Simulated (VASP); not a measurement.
# Te (P3_121) in VASP: further runs, part 2 of 2

VASP 6.6.1.

## Step 3: Single point, RPBE (65.84 Å³/atom)

This run uses another cell than the first one, of 65.84 Å³/atom.

INCAR reads:

```
PREC = Accurate
ENCUT = 500
EDIFF = 1E-6
ISMEAR = -1
SIGMA = 0.05
LREAL = False
LASPH = True
NELM = 120
ALGO = Normal
ISIF = 2
LWAVE = False
LCHARG = False
GGA = RP
NBANDS = 16
GGA_COMPAT = False
```

KPOINTS reads:

```
regular mesh
0
Gamma
  5 5 5
```

POSCAR reads:

```
Te
1.0
    6.3696230332      0.0000000000      0.0000000000
   -3.1848115166      5.5162553593      0.0000000000
    0.0000000000      0.0000000000      5.6216585074
Te
3
Direct
    0.1748769752      1.0000000000      0.3333333333
    1.0000000000      0.1748769752      0.6666666667
    0.8251230248      0.8251230248      0.0000000000
```

Potentials or basis: VASP PAW PBE potentials, release 64 (Te).

On the command line:

```console
$ cat potpaw_PBE.64/Te/POTCAR > POTCAR
$ mpirun -np 1 vasp_std > vasp.out
```

OUTCAR:

```text
PREC = Accurate
   ENCUT = 500
   EDIFF = 1E-6
   ISMEAR = -1
   LREAL = False
   LASPH = True
   NELM = 120
   ISIF = 2
   GGA = RP

 ion  position               nearest neighbor table
   1  0.175  0.000  0.333-   3 2.69   2 2.69
   2  0.000  0.175  0.667-   3 2.69   1 2.69
   3  0.825  0.825  0.000-   1 2.69   2 2.69

  LATTYP: Found a hexagonal cell.
 ALAT       =     6.3696230332
 C/A-ratio  =     0.8825731881

[... 547 lines left out ...]

  FORCE on cell =-STRESS in cart. coord.  units (eV):
  Direction    XX          YY          ZZ          XY          YZ          ZX
  --------------------------------------------------------------------------------------
  -------------------------------------------------------------------------------------
  Total        1.7018416      1.7018416      3.1254331      0.0000000     -0.0000000      0.0000000
  in kB       13.8040703     13.8040703     25.3511837      0.0000000     -0.0000000      0.0000000
  external PRESSURE =      17.6531081 kB  Pullay stress =       0.0000000 kB

 VOLUME and BASIS-vectors are now :
 -----------------------------------------------------------------------------
  energy-cutoff  :      500.00
  volume of cell :      197.53
      direct lattice vectors                 reciprocal lattice vectors
     6.369623033  0.000000000  0.000000000     0.156995162  0.090641199  0.000000000
    -3.184811517  5.516255359  0.000000000     0.000000000  0.181282398  0.000000000
     0.000000000  0.000000000  5.621658507     0.000000000  0.000000000  0.177883448

 POSITION                                       TOTAL-FORCE (eV/Angst)
 -----------------------------------------------------------------------------------
      1.11390      0.00000      1.87389         0.970479      0.000000      0.000000
     -0.55695      0.96467      3.74777        -0.485239      0.840459     -0.000000
      2.62786      4.55159      0.00000        -0.485239     -0.840459     -0.000000
 -----------------------------------------------------------------------------------
    total drift:                               -0.000000     -0.000000      0.000000

  FREE ENERGIE OF THE ION-ELECTRON SYSTEM (eV)
  ---------------------------------------------------
  free  energy   TOTEN  =        -8.3977863404 eV

  energy  without entropy=       -8.3977863252  energy(sigma->0) =       -8.39778633
```

OSZICAR:

```text
N       E                     dE             d eps       ncg     rms          rms(c)
DAV:   1     0.821739737453E+02    0.82174E+02   -0.56641E+03   608   0.798E+02
DAV:   2    -0.154647364280E+01   -0.83720E+02   -0.79560E+02   792   0.129E+02
DAV:   3    -0.829159731472E+01   -0.67451E+01   -0.67226E+01   776   0.409E+01
DAV:   4    -0.846811607100E+01   -0.17652E+00   -0.17650E+00   920   0.771E+00
DAV:   5    -0.846913798229E+01   -0.10219E-02   -0.10219E-02   856   0.685E-01    0.103E+01
DAV:   6    -0.841787243520E+01    0.51266E-01   -0.35714E-02   704   0.975E-01    0.657E+00
DAV:   7    -0.839730899364E+01    0.20563E-01   -0.93250E-02   768   0.159E+00    0.403E-01
DAV:   8    -0.839730451990E+01    0.44737E-05   -0.68132E-03   664   0.467E-01    0.169E-01
DAV:   9    -0.839767518192E+01   -0.37066E-03   -0.63131E-04   720   0.185E-01    0.456E-02
DAV:  10    -0.839776792070E+01   -0.92739E-04   -0.16913E-04   672   0.104E-01    0.193E-02
DAV:  11    -0.839778508768E+01   -0.17167E-04   -0.57412E-05   632   0.657E-02    0.763E-03
DAV:  12    -0.839778619002E+01   -0.11023E-05   -0.37561E-06   824   0.176E-02    0.206E-03
DAV:  13    -0.839778634041E+01   -0.15039E-06   -0.28929E-07   544   0.474E-03
   1 F= -.83977863E+01 E0= -.83977863E+01  d E =-.151669E-07
```

stdout:

```text
POSCAR found type information on POSCAR Te
 POSCAR found :  1 types and       3 ions
 scaLAPACK will be used
 -----------------------------------------------------------------------------
|                                                                             |
|                                                                             |
|     You enforced a specific xc type in the INCAR file but a different       |
|     I HOPE YOU KNOW WHAT YOU ARE DOING!                                     |
|                                                                             |
 -----------------------------------------------------------------------------

 LDA part: xc-table for (Slater+PW92), standard interpolation
 POSCAR, INCAR and KPOINTS ok, starting setup
 FFT: planning ... GRIDC
 FFT: planning ... GRID_SOFT
 FFT: planning ... GRID
 WAVECAR not read
 entering main loop
```

It took 92 s on 1 thread of Intel Xeon 8259CL, shared host; peak memory 0.3 GiB.

Results:

| Property | Result |
| --- | --- |
| Free energy | -8.3978 eV |
| Pressure | 1.8 GPa |
| Largest force | 0.970 eV/Å |
| Band gap on the k mesh | 1.80 eV |

Forces in eV/Å, atoms in the order of the input:
```
Te   0.970  0.000  0.000
Te  -0.485  0.840  0.000
Te  -0.485 -0.840  0.000
```

Caveat: the PAW data sets were made with another functional, which shifts forces and pressure a little; spin-orbit coupling is left out, which moves the levels of the heavy elements; this functional lacks dispersion, which binds layers or chains, so the pressure and a relaxed spacing across them are unreliable.

## Step 4: Single point, RPBE (68.70 Å³/atom)

This run uses another cell than the first one, of 68.70 Å³/atom.

INCAR reads:

```
PREC = Accurate
ENCUT = 500
EDIFF = 1E-6
ISMEAR = -1
SIGMA = 0.05
LREAL = F
LASPH = T
NELM = 120
ALGO = Normal
ISIF = 2
LWAVE = F
LCHARG = F
GGA = RP
NBANDS = 16
GGA_COMPAT = F
```

KPOINTS reads:

```
Automatic mesh
0
Gamma
  5 5 5
```

POSCAR reads:

```
Te
1.0
    6.4606299435      0.0000000000      0.0000000000
   -3.2303149717      5.5950696555      0.0000000000
    0.0000000000      0.0000000000      5.7019787664
Te
3
Direct
    0.1748769752      1.0000000000      0.3333333333
    1.0000000000      0.1748769752      0.6666666667
    0.8251230248      0.8251230248      0.0000000000
```

On the command line:

```console
$ cat potpaw_PBE.64/Te/POTCAR > POTCAR
$ mpirun -np 1 vasp_std > vasp.out
```

Run time: 88 s. Hardware: 1 thread of Intel Xeon 8259CL, shared host; peak memory 0.3 GiB.

The run converged. Its results:

```yaml
Free_energy: -8.4656 eV
Pressure: 0.8 GPa
Largest_force: 0.467 eV/Å
Band_gap_on_the_k_mesh: 1.70 eV
```

Forces in eV/Å, atoms in the order of the input:
```
Te   0.467  0.000  0.000
Te  -0.234  0.405  0.000
Te  -0.234 -0.405  0.000
```

Stress tensor (GPa, compression positive):
```
0.64 0.00 0.00
0.00 0.64 0.00
0.00 0.00 1.11
```

Levels at points of the mesh, in eV from the valence-band top:
| k point | band 7 | band 8 | band 9 | band 10 | band 11 | band 12 |
| --- | --- | --- | --- | --- | --- | --- |
| (0.00, 0.00, 0.00) | -1.31 | -1.31 | -0.09 | 2.43 | 2.43 | 2.79 |

Caveat: the PAW data sets were made with another functional, which shifts forces and pressure a little; spin-orbit coupling is left out, which moves the levels of the heavy elements; this functional lacks dispersion, which binds layers or chains, so the pressure and a relaxed spacing across them are unreliable.

## Step 5: Single point, RPBE (71.57 Å³/atom)

This run uses another cell than the first one, of 71.57 Å³/atom.

INCAR reads:

```
SYSTEM = Te
PREC = Accurate
ENCUT = 500
EDIFF = 1E-6
ISMEAR = -1
SIGMA = 0.05
LREAL = .False.
LASPH = .True.
NELM = 120
ALGO = Normal
ISIF = 2
LWAVE = .False.
LCHARG = .True.
GGA = RP
LELF = .True.
LVHAR = .True.
NBANDS = 16
GGA_COMPAT = .False.
```

KPOINTS reads:

```
regular mesh
0
Gamma
  5 5 5
  0 0 0
```

POSCAR reads:

```
Te
1.0
    6.5491427225      0.0000000000      0.0000000000
   -3.2745713612      5.6717239707      0.0000000000
    0.0000000000      0.0000000000      5.7800977719
Te
3
Direct
    0.1748769752      1.0000000000      0.3333333333
    1.0000000000      0.1748769752      0.6666666667
    0.8251230248      0.8251230248      0.0000000000
```

On the command line:

```console
$ cat potpaw_PBE.64/Te/POTCAR > POTCAR
$ mpirun -np 1 vasp_std > vasp.out
```

Run time: 87 s. Hardware: 1 thread of Intel Xeon 8259CL, shared host; peak memory 0.3 GiB.

Results (log left out):

- Free energy: -8.4871 eV
- Pressure: 0.0 GPa
- Largest force: 0.042 eV/Å
- Band gap on the k mesh: 1.62 eV

Forces on the atoms (eV/Å):
```
Te   0.042  0.000  0.000
Te  -0.021  0.036  0.000
Te  -0.021 -0.036  0.000
```

Stress tensor (GPa, compression positive):
```
 0.05  0.00  0.00
 0.00  0.05  0.00
 0.00  0.00 -0.03
```

Levels at points of the mesh, in eV from the valence-band top:
```tsv
k point	band 6	band 7	band 8	band 9	band 10	band 11	band 12	band 13
(0.00, 0.00, 0.00)	-1.98	-1.23	-1.23	-0.08	2.32	2.32	2.70	4.43
```

Caveat: the PAW data sets were made with another functional, which shifts forces and pressure a little; spin-orbit coupling is left out, which moves the levels of the heavy elements; this functional lacks dispersion, which binds layers or chains, so the pressure and a relaxed spacing across them are unreliable.

## Step 6: Overview

```tsv
cell	gap on the mesh (eV)	pressure (GPa)	largest force (eV/Å)
a = 6.276, b = 6.276, c = 5.539 Å, angles 90.0, 90.0, 120.0°, 3 atoms	1.89	3.0	1.57
a = 6.370, b = 6.370, c = 5.622 Å, angles 90.0, 90.0, 120.0°, 3 atoms	1.80	1.8	0.97
a = 6.461, b = 6.461, c = 5.702 Å, angles 90.0, 90.0, 120.0°, 3 atoms	1.70	0.8	0.47
a = 6.549, b = 6.549, c = 5.780 Å, angles 90.0, 90.0, 120.0°, 3 atoms	1.62	0.0	0.04
```

Alike in all rows: task single point; level RPBE; potentials or basis VASP PAW PBE potentials, release 64 (Te); no spin polarisation; k mesh 5 × 5 × 5; cutoff (eV) 500; smearing fermi-dirac 0.05 eV.

Caveats: the PAW data sets were made with another functional, which shifts forces and pressure a little; spin-orbit coupling is left out, which moves the levels of the heavy elements; this functional lacks dispersion, which binds layers or chains, so the pressure and a relaxed spacing across them are unreliable.

Total energies depend on the potentials used, so only differences within one code and one set of settings carry meaning.
